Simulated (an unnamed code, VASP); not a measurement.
**CdTe: VASP beside the unnamed code**

```
CELL_PARAMETERS angstrom
-0.01589 3.22871 3.26737
3.22871 -0.01589 3.26737
3.21282 3.21282 0.00000
ATOMIC_POSITIONS crystal
Cd 0.99901 0.99901 0.00099
Te 0.25099 0.25099 0.24901
```

Alike in both runs: task single point; functional HSE06; k mesh 4 × 4 × 4; no spin polarisation.

|  | VASP | unnamed code |
| --- | --- | --- |
| version | VASP 6.6.1 | unnamed code |
| potentials or method | VASP PAW PBE potentials, release 64 (Cd, Te) | scalar-relativistic, plane waves, PAW |
| plane-wave cutoff (eV) | 400 | 420 |
| occupations | gaussian, width 0.01 eV | fixed |
| valence electrons in the cell | 18 | 36 |

```tsv
	VASP	unnamed code	unnamed code less VASP
gap on the k mesh at the Fermi level (eV)	1.52	1.60	+0.086
least direct gap on the mesh (eV)	1.52	1.60	+0.086
```

VASP's potentials hold 18 valence electrons a cell and the unnamed code's 36, so a difference there can come from the potentials and not from the codes.

The k mesh is coarse, so the values compare programs but aren't converged. Spin-orbit coupling is off throughout.

Time and hardware:

|  | VASP | unnamed code |
| --- | --- | --- |
| wall time | not given | 17 s |
| run on | 1 core | 4 threads |
| processor | virtual AMD Turin | Intel Xeon Platinum 8559C (Emerald Rapids) |
| launch command | `mpirun -np 1 vasp_std > vasp.out` | `dft run input.yaml --threads 4 --pin off --max-ram 10240MiB --backend cpu --events-out ev --progress --plain --runs-dir out` |

Each run was timed once on a host shared with other jobs, which can slow it. A run may also have computed things that aren't shown. The unnamed code was a development build. These times show the scale of the cost.
